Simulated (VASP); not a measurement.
Here is a VASP 6.6.1 calculation.

The input INCAR:

```
ALGO     = Normal         # electronic algorithm
EDIFF    = 1E-6           # SCF threshold, eV
ENCUT    = 750            # plane-wave cutoff, eV
GGA      = PE             # functional
GGA_COMPAT= False        
ISIF     = 2              # what is computed and relaxed
ISMEAR   = 0              # smearing method
LASPH    = True           # aspherical terms in the spheres
LCHARG   = False          # write CHGCAR
LREAL    = False          # projectors in reciprocal space
LWAVE    = False          # write WAVECAR
NBANDS   = 14             # bands
NELM     = 120            # most SCF steps
PREC     = Accurate       # precision mode
SIGMA    = 0.1            # smearing width, eV
```

Contents of KPOINTS:

```
k-points
0
Gamma
  6 6 2
```

Contents of POSCAR:

```
Li
1.0
    3.0343856762      0.0000000000      0.0000000000
   -1.5171928381      2.6278550805      0.0000000000
    0.0000000000      0.0000000000     10.2162076700
Li
4
Direct
    0.2450000000      0.9910000000      0.6120000000
    0.5783333333      1.6576666667      0.8620000000
    0.2450000000      0.9910000000      1.1120000000
    0.9116666667      1.3243333333      1.3620000000
```

Potentials or basis: VASP PAW PBE potentials, release 64 (Li_sv).

Run with:

```sh
$ cat potpaw_PBE.64/Li_sv/POTCAR > POTCAR
$ mpirun -np 1 vasp_std > vasp.out
```

(1) What does it give for the band gap on the k mesh?

(2) What does it give for the pressure?

Results:

(1) zero (bands 6 and 7 overlap by 4.15 eV).

(2) -0.2 GPa.

Caveat: the k points lie up to 0.40 Å⁻¹ apart, too coarse for converged energies and pressures of a metal.

Time and hardware: the PBE single point behind this (4 atoms in its input) needed 48 s (wall time) on one MPI rank of Intel Xeon 8259CL. The host was shared, so the time is rough.
